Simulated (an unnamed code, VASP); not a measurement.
## Two plane-wave programs on Rh

INCAR

```
ALGO     = Fast           # electronic algorithm
EDIFF    = 1E-7           # SCF threshold, eV
ENCUT    = 520            # plane-wave cutoff, eV
GGA      = CA             # functional
ISIF     = 2              # what is computed and relaxed
ISMEAR   = 0              # smearing method
LASPH    = T              # aspherical terms in the spheres
LCHARG   = T              # write CHGCAR
LELF     = T              # ELF
LREAL    = F              # projectors in reciprocal space
LVHAR    = T            
LWAVE    = F              # write WAVECAR
NBANDS   = 14             # bands
NELM     = 100            # most SCF steps
PREC     = Accurate       # precision mode
SIGMA    = 0.15           # smearing width, eV
```

KPOINTS

```
k-points
0
Gamma
  22 22 22
```

POSCAR

```
Rh
1.0
    0.0000000000      2.2081823577      1.5009015485
    2.2081823577      0.0000000000      1.5009015485
    2.2081823577      2.2081823577      0.0000000000
Rh
1
Direct
    0.0000000000      0.0000000000      0.0000000000
```

Input for the unnamed code:

```yaml
crystal:
  lattice:
    - [0.0, 2.2081823577, 1.5009015485]
    - [2.2081823577, 0.0, 1.5009015485]
    - [2.2081823577, 2.2081823577, 0.0]
  atoms:
    - { symbol: Rh, position: [0.0, 0.0, 0.0] }
basis:
  ecutwfc: 420
kpoints:
  mp_grid: { grid: [22, 22, 22] }
hamiltonian:
  xc: lda
  pseudopotentials: { kind: paw, paw: { folder: soft_1 } }
scf:
  occupations: { method: gaussian, width: 0.15 }
output:
  forces: true
  stress: true
  eigenvalues: true
```

Alike in both runs: task single point; functional LDA; k mesh 22 × 22 × 22; occupations gaussian, width 0.15 eV; no spin polarisation.

```csv
,VASP,unnamed code
version,VASP 6.6.1,unnamed code
potentials or method,"VASP PAW LDA potentials, release 64 (Rh_pv)","scalar-relativistic, plane waves, PAW"
plane-wave cutoff (eV),520,420
valence electrons in the cell,15,17
```

|  | VASP | unnamed code | unnamed code less VASP |
| --- | --- | --- | --- |
| gap on the k mesh at the Fermi level (eV) | none | none | - |
| pressure (GPa) | -17.4 | -18.0 | -0.54 |
| traceless stress, the component that is largest in VASP (GPa) | -6.76 | -6.85 | -0.090 |

The unnamed code warns that its potentials were made for another functional, while VASP's fit it. LDA's correlation is that of Perdew and Zunger in VASP and of Perdew and Wang (1992) in the unnamed code. A gap of «none» marks a metal or a gap that the smearing closes. VASP's potentials hold 15 valence electrons a cell and the unnamed code's 17, so a difference there can come from the potentials and not from the codes.

Cost of the runs:

- unnamed code: 17 s of wall time on 1 thread of an Arm Neoverse N1, started by `dft run input.yaml --threads 1 --pin off --max-ram 2048MiB --backend cpu --events-out ev --progress --plain --runs-dir out`.

Each run was timed once on a host shared with other jobs, which can slow it. A run may also have computed things that aren't shown. The unnamed code was a development build. These times show the scale of the cost.
